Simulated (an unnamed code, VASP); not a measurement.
# Two plane-wave programs on BiTe

Contents of INCAR:

```
PREC = Accurate
ENCUT = 520
EDIFF = 1E-6
ISMEAR = 0
SIGMA = 0.15
LREAL = False
LASPH = True
NELM = 60
ALGO = Normal
ISIF = 2
LWAVE = False
LCHARG = False
GGA = PE
NBANDS = 18
```

KPOINTS

```
regular mesh
0
Gamma
  14 14 14
```

File POSCAR:

```
BiTe
1.0
    0.0000000000      3.1828134549      3.3419541277
    3.1828134549      0.0000000000      3.3419541277
    3.1828134549      3.1828134549      0.0000000000
Bi Te
1 1
Direct
    0.0000000000      0.0000000000      0.0000000000
    0.5000000000      0.5000000000      0.5000000000
```

Input for the unnamed code:

```yaml
crystal:
  lattice:
    - [0.0, 3.1828134549, 3.3419541277]
    - [3.1828134549, 0.0, 3.3419541277]
    - [3.1828134549, 3.1828134549, 0.0]
  atoms:
    - { symbol: Bi, position: [0.0, 0.0, 0.0] }
    - { symbol: Te, position: [0.5, 0.5, 0.5] }
basis:
  ecutwfc: 420
kpoints:
  mp_grid: { grid: [14, 14, 14] }
hamiltonian:
  xc: pbe
scf:
  occupations: { method: gaussian, width: 0.15 }
output:
  forces: true
  stress: true
  eigenvalues: true
```

Alike in both runs: task single point; functional PBE; k mesh 14 × 14 × 14; occupations gaussian, width 0.15 eV; no spin polarisation.

|  | VASP | unnamed code |
| --- | --- | --- |
| version | VASP 6.6.1 | unnamed code |
| potentials or method | VASP PAW PBE potentials, release 64 (Bi_d, Te) | scalar-relativistic, plane waves, PAW |
| plane-wave cutoff (eV) | 520 | 420 |
| valence electrons in the cell | 21 | 31 |

```csv
,VASP,unnamed code,unnamed code less VASP
gap on the k mesh at the Fermi level (eV),none,none,-
pressure (GPa),0.9,1.0,+0.08
"traceless stress, the component that is largest in VASP (GPa)",-2.63,-2.64,-0.005
```

A gap of «none» marks a metal or a gap that the smearing closes. VASP's potentials hold 21 valence electrons a cell and the unnamed code's 31, so a difference there can come from the potentials and not from the codes.

Neither program's run includes spin-orbit coupling.

Time and hardware:

- unnamed code: 16 s of wall time on 1 thread of an Intel Xeon Platinum 8259CL (Skylake/Cascade Lake), started by `dft run input.yaml --threads 1 --pin off --max-ram 2560MiB --backend cpu --events-out ev --progress --plain --runs-dir out`.

Each time is that of a single run on a shared host, so it is rough. A run may also have computed things that aren't shown. The unnamed code was a development build.
